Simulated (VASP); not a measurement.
Set up this calculation in VASP 6.6.1, as the native input.

```yaml
Task: single point
Functional: PBE
Potentials_or_basis: VASP PAW PBE potentials, release 64 (Sn_d, O)
Cutoff: 520 eV
k_mesh: 12 × 12 × 12
Occupations: gaussian, width 0.05 eV
Spin: no spin polarisation
Dipole_correction: no
Further_INCAR_settings: ALGO = Normal; EDIFF = 1e-07; NBANDS = 20
```

The structure of SnO2 lies in POSCAR:

```
SnO2
1.0
    1.6167660720      0.9334403269      4.9182553763
   -1.6167660720      0.9334403269      4.9182553763
    0.0000000000     -1.8668806537      4.9182553763
Sn O
1 2
Direct
    0.5000000000      0.5000000000      0.5000000000
    0.2348826742      0.2348826742      0.2348826742
    0.7651173258      0.7651173258      0.7651173258
```

One way to write it, as run:

INCAR

```
SYSTEM = SnO2
  PREC = Accurate
  ENCUT = 520
  EDIFF = 1E-7
  ISMEAR = 0
  SIGMA = 0.05
  LREAL = .FALSE.
  LASPH = .TRUE.
  NELM = 60
  ALGO = Normal
  ISIF = 2
  LWAVE = .FALSE.
  LCHARG = .TRUE.
  GGA = PE
  LELF = .TRUE.
  LVHAR = .TRUE.
  NBANDS = 20
```

KPOINTS

```
Automatic mesh
0
G
  12 12 12
  0 0 0
```

Potentials or basis: VASP PAW PBE potentials, release 64 (Sn_d, O).

Launch:

```bash
$ cat potpaw_PBE.64/Sn_d/POTCAR potpaw_PBE.64/O/POTCAR > POTCAR
$ mpirun -np 1 vasp_std > vasp.out
```

Results of the run:

- Pressure: 0.6 GPa
- Largest force: 0.056 eV/Å
- Band gap on the k mesh: 2.00 eV (least direct gap 2.18 eV)

Caveat: spin-orbit coupling is left out, which moves the levels of the heavy elements.

It took 2.2 min on 1 thread of Intel(R) Xeon(R) 6975P-C (Granite Rapids), with other jobs on the host, peak memory 0.33 GiB.
